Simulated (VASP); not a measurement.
WS2: single point with PBEsol+D3(BJ)

WS2:

```
CELL_PARAMETERS angstrom
1.60710 0.92786 6.26330
-1.60710 0.92786 6.26330
0.00000 -1.85572 6.26330
ATOMIC_POSITIONS crystal
W 0.99936 0.99936 0.99936
S 0.75547 0.75547 0.75547
S 0.57647 0.57647 0.57647
```

```yaml
Program: VASP 6.6.1
Task: single point
Functional: PBEsol
Dispersion: D3(BJ)
Potentials_or_basis: VASP PAW PBE potentials, release 64 (W_sv, S)
Cutoff: 520 eV
k_mesh: 12 × 12 × 12
Occupations: gaussian, width 0.05 eV
Spin: no spin polarisation
```

```json
{"Pressure": "-18.7 GPa", "Largest force": "2.311 eV/Å", "Band gap on the k mesh": "0.94 eV (least direct gap 1.94 eV)", "Dispersion energy per atom": "-0.366 eV"}
```

Forces in eV/Å, atoms in the order of the input:
```
W    0.000  0.000 -0.002
S    0.000  0.000 -2.309
S    0.000  0.000  2.311
```

Stress tensor (GPa, compression positive):
```
-15.65   0.00   0.00
  0.00 -15.65   0.00
  0.00   0.00 -24.80
```

Levels at points of the mesh, in eV from the valence-band top:
```csv
k point,band 11,band 12,band 13,band 14,band 15,band 16
"(0.00, 0.00, 0.00)",-1.56,-1.22,-1.16,2.28,2.28,2.38
"(0.50, 0.00, 0.00)",-2.36,-1.39,-1.21,2.47,2.48,3.46
"(0.50, 0.50, 0.00)",-2.98,-1.50,-1.22,2.43,2.66,3.17
"(0.50, 0.50, 0.50)",-1.51,-1.51,0.00,2.17,2.17,2.44
```

Wall time 14 min on 1 thread of Intel(R) Xeon(R) Platinum 8259CL CPU @ 2.50GHz (Skylake/Cascade Lake), with other jobs on the host, peak memory 0.46 GiB.

Caveat: the stress differs along the axes, from -25 to -16 GPa; the PAW data sets were made with another functional, which shifts forces and pressure a little; spin-orbit coupling is left out, which moves the levels of the heavy elements. Expect the measured gap to be larger: semilocal functionals such as PBEsol lack the derivative discontinuity.
